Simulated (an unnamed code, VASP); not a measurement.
# GaN: VASP beside the unnamed code

```
Ga N
1.0
    -3.21843    0.00000    0.00000
    -1.60921   -2.78724    0.00000
    -0.80477   -0.46463   10.48606
Ga N
4 4
Direct
  0.30736 0.30736 0.15582
  0.22401 0.22401 0.65582
  0.51567 0.51567 0.90582
  0.59902 0.59902 0.40582
  0.19261 0.19261 0.84418
  0.27596 0.27596 0.34418
  0.65097 0.65097 0.09418
  0.56762 0.56762 0.59418
```

Alike in both runs: task single point; functional PBE; k mesh 10 × 10 × 3; occupations gaussian, width 0.05 eV; no spin polarisation.

|  | VASP | unnamed code |
| --- | --- | --- |
| version | VASP 6.6.1 | unnamed code |
| potentials or method | VASP PAW PBE potentials, release 64 (Ga_d, N), cutoff 520 eV | scalar-relativistic, plane waves, PAW |
| valence electrons in the cell | 72 | 72 |

```csv
,VASP,unnamed code,unnamed code less VASP
gap on the k mesh at the Fermi level (eV),1.31,1.30,-0.003
least direct gap on the mesh (eV),1.31,1.30,-0.003
pressure (GPa),-0.8,-0.9,-0.11
"traceless stress, the component that is largest in VASP (GPa)",4.30,4.31,+0.009
rms of the force components (eV/Å),0.340,0.342,+0.0021
```

Atom by atom the forces differ by 0.003 eV/Å (rms over components).

Time and hardware:

- unnamed code: 15 s of wall time on 2 threads of an Arm Neoverse V1, started by `dft run input.yaml --threads 2 --pin off --max-ram 5120MiB --backend cpu --events-out ev --progress --plain --runs-dir out`.

Each time is that of a single run on a shared host, so it is rough. A run may also have computed things that aren't shown. The unnamed code was a development build.
